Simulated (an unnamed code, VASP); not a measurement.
## Two plane-wave programs on CdInS2

Contents of INCAR:

```
ALGO = Normal
EDIFF = 1E-6
ENCUT = 520
GGA = PE
ISIF = 2
ISMEAR = 0
LASPH = True
LCHARG = False
LREAL = False
LWAVE = False
NBANDS = 26
NELM = 100
PREC = Accurate
SIGMA = 0.15
```

The input KPOINTS:

```
k-points
0
Gamma
  12 12 6
```

Contents of POSCAR:

```
CdInS2
1.0
    4.0863836495      0.0000000000      0.0000000000
   -2.0431918247      3.5389120501      0.0000000000
    0.0000000000      0.0000000000      6.1115953862
Cd In S
1 1 2
Direct
    0.0000000000      0.0000000000      0.0000000000
    0.0000000000      0.0000000000      0.5000000000
    0.6666666667      0.3333333333      0.7823009908
    0.3333333333      0.6666666667      0.2176990092
```

Input for the unnamed code:

```yaml
crystal:
  lattice:
    - [4.0863836495, 0.0, 0.0]
    - [-2.0431918247, 3.5389120501, 0.0]
    - [0.0, 0.0, 6.1115953862]
  atoms:
    - { symbol: Cd, position: [0.0, 0.0, 0.0] }
    - { symbol: In, position: [0.0, 0.0, 0.5] }
    - { symbol: S, position: [0.6666666667, 0.3333333333, 0.7823009908] }
    - { symbol: S, position: [0.3333333333, 0.6666666667, 0.2176990092] }
basis:
  ecutwfc: 420
kpoints:
  mp_grid: { grid: [12, 12, 6] }
hamiltonian:
  xc: pbe
scf:
  occupations: { method: gaussian, width: 0.15 }
output:
  forces: true
  stress: true
  eigenvalues: true
```

Alike in both runs: task single point; functional PBE; k mesh 12 × 12 × 6; occupations gaussian, width 0.15 eV; no spin polarisation.

|  | VASP | unnamed code |
| --- | --- | --- |
| version | VASP 6.6.1 | unnamed code |
| potentials or method | VASP PAW PBE potentials, release 64 (Cd, In_d, S) | scalar-relativistic, plane waves, PAW |
| plane-wave cutoff (eV) | 520 | 420 |
| valence electrons in the cell | 37 | 45 |

```csv
,VASP,unnamed code,unnamed code less VASP
gap on the k mesh at the Fermi level (eV),none,none,-
pressure (GPa),2.7,2.5,-0.20
"traceless stress, the component that is largest in VASP (GPa)",6.71,6.73,+0.016
rms of the force components (eV/Å),0.274,0.262,-0.0117
```

Atom by atom the forces differ by 0.012 eV/Å (rms over components). A gap of «none» marks a metal or a gap that the smearing closes. With one functional, cell and mesh, what is left measures potentials, basis and numerics. VASP's potentials hold 37 valence electrons a cell and the unnamed code's 45, so a difference there can come from the potentials and not from the codes.

Run times:

|  | unnamed code | VASP |
| --- | --- | --- |
| wall time | 6.2 s | not given |
| run on | 2 threads | 1 core |
| processor | Intel Xeon at 2.7 GHz | Intel Xeon 6975P-C (Granite Rapids) |
| launch command | `dft run input.yaml --threads 2 --pin off --max-ram 4096MiB --backend cpu --events-out ev --progress --plain --runs-dir out` | `mpirun -np 1 vasp_std > vasp.out` |

Each run was timed once on a shared host, so it is rough. A run may also have computed things that aren't shown. The unnamed code was a development build. These times show the scale of the cost.
